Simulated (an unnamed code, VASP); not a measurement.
# One calculation of K3H8, two programs

```
CELL_PARAMETERS angstrom
5.69045 0.00000 0.00000
0.00000 5.69045 0.00000
0.00000 0.00000 5.50470
ATOMIC_POSITIONS crystal
K 0.00000 0.00000 0.50000
K 0.00000 0.50000 0.00000
K 0.50000 0.00000 0.00000
H 0.66608 0.00000 0.41217
H 0.33392 0.00000 0.41217
H 0.00000 0.66608 0.41217
H 0.00000 0.33392 0.41217
H 0.33392 0.00000 0.58783
H 0.66608 0.00000 0.58783
H 0.00000 0.66608 0.58783
H 0.00000 0.33392 0.58783
```

Alike in both runs: task relaxation of cell and atoms; functional PBE; k mesh 4 × 4 × 4; occupations gaussian, width 0.1 eV; no spin polarisation.

```csv
,VASP,unnamed code
version,VASP 6.6.1,unnamed code
potentials or method,"VASP PAW PBE potentials, release 64 (K_sv, H), cutoff 500 eV","scalar-relativistic, plane waves, PAW"
valence electrons in the cell,35,35
```

VASP gave:

```
gap on the k mesh at the Fermi level, each at its own relaxed structure (eV)  : none
relaxed volume (Å³/atom)                                                      : 31.56
relaxed length of the cell vector where the two differ most in proportion (Å) : 6.678
```

Problem. Estimate the unnamed code's values.

Solution. gap on the k mesh at the Fermi level, each at its own relaxed structure (eV): none; relaxed volume (Å³/atom): 37.26; relaxed length of the cell vector where the two differ most in proportion (Å): 7.111.

A gap of «none» marks a metal or a gap that the smearing closes. One of these differences is far larger than is usual between the two programs; its cause wasn't traced.

Noted on VASP's run: the volume moved by over 15 %.

How long it took:

|  | VASP | unnamed code |
| --- | --- | --- |
| wall time | not given | 224 s |
| run on | 1 core | 1 thread |
| processor | Intel Xeon 6975P-C (Granite Rapids) | Arm Neoverse N1 |
| launch command | `mpirun -np 1 vasp_std > vasp.out` | `dft run input.yaml --threads 1 --pin off --max-ram 2560MiB --backend cpu --events-out ev --progress --plain --runs-dir out` |

Each run was timed once on a shared host, so it is rough. The unnamed code's time covers its whole relaxation, of 15 steps. The unnamed code was a development build. These times show the scale of the cost.
